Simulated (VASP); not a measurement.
Set up this calculation in VASP 6.6.1, as the native input.

```yaml
Task: single point
Functional: PBEsol
Potentials_or_basis: VASP PAW PBE potentials, release 64 (Mg, S)
Cutoff: 600 eV
k_mesh: 4 × 4 × 4
Occupations: gaussian, width 0.01 eV
Spin: no spin polarisation
Dipole_correction: no
Further_INCAR_settings: ALGO = Normal; EDIFF = 1e-06; NBANDS = 11
```

The structure of MgS lies in POSCAR:

```
MgS
1.0
    0.0000000000      2.6015177400      2.6015177400
    2.6015177400      0.0000000000      2.6015177400
    2.6015177400      2.6015177400      0.0000000000
Mg S
1 1
Direct
    0.0000000000      0.0000000000      0.0000000000
    0.5000000000      0.5000000000      0.5000000000
```

The input as run:

INCAR

```
ALGO = Normal
EDIFF = 1E-6
ENCUT = 600
GGA = PS
GGA_COMPAT = False
ISIF = 2
ISMEAR = 0
LASPH = True
LCHARG = False
LREAL = False
LWAVE = False
NBANDS = 11
NELM = 120
PREC = Accurate
SIGMA = 0.01
```

KPOINTS

```
k-points
0
Gamma
  4 4 4
```

Potentials or basis: VASP PAW PBE potentials, release 64 (Mg, S).

Run with:

```console
$ cat potpaw_PBE.64/Mg/POTCAR potpaw_PBE.64/S/POTCAR > POTCAR
$ mpirun -np 1 vasp_std > vasp.out
```

It gave:

The pressure is -0.7 GPa and the band gap on the k mesh is 2.68 eV (least direct gap 3.58 eV).

Caveat: the k points lie up to 0.52 Å⁻¹ apart; the PAW data sets were made with another functional, which shifts forces and pressure a little.

Run time: 8.1 s on 1 thread of Intel Xeon 8481C, on a shared host, peak memory 0.16 GiB.
